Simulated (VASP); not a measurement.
Input of a VASP 6.6.1 run:

The input INCAR:

```
SYSTEM = SrCl2
PREC     = Accurate       ! precision mode
ENCUT    = 500            ! plane-wave cutoff, eV
EDIFF    = 1E-6           ! SCF threshold, eV
ISMEAR   = -1             ! smearing method
SIGMA    = 0.02           ! smearing width, eV
LREAL    = .False.        ! projectors in reciprocal space
LASPH    = .True.         ! aspherical terms in the spheres
NELM     = 120            ! most SCF steps
ALGO     = Normal         ! electronic algorithm
ISIF     = 2              ! what is computed and relaxed
LWAVE    = .False.        ! write WAVECAR
LCHARG   = .True.         ! write CHGCAR
GGA      = CA             ! functional
LELF     = .True.         ! ELF
LVHAR    = .True.       
NBANDS   = 19             ! bands
GGA_COMPAT= .False.
```

Contents of KPOINTS:

```
Automatic mesh
0
Gamma
  6 6 6
  0 0 0
```

POSCAR

```
SrCl2
1.0
    0.0000000000      3.4883500000      3.4883500000
    3.4883500000      0.0000000000      3.4883500000
    3.4883500000      3.4883500000      0.0000000000
Sr Cl
1 2
Direct
    0.0000000000      0.0000000000      0.0000000000
    0.2500000000      0.2500000000      0.2500000000
    0.7500000000      0.7500000000      0.7500000000
```

Potentials or basis: VASP PAW LDA potentials, release 64 (Sr_sv, Cl).

Launch:

```bash
$ cat potpaw_LDA.64/Sr_sv/POTCAR potpaw_LDA.64/Cl/POTCAR > POTCAR
$ mpirun -np 1 vasp_std > vasp.out
```

(1) What does it give for the pressure?

(2) Estimate the band gap on the k mesh.

## Answers

(1) -2.7 GPa.

(2) 4.89 eV (least direct gap 5.15 eV).

Timing: the LDA single point behind this (3 atoms in its input) took 36 s on one MPI rank of Intel Xeon 8259CL. The host was shared, so the time is rough.
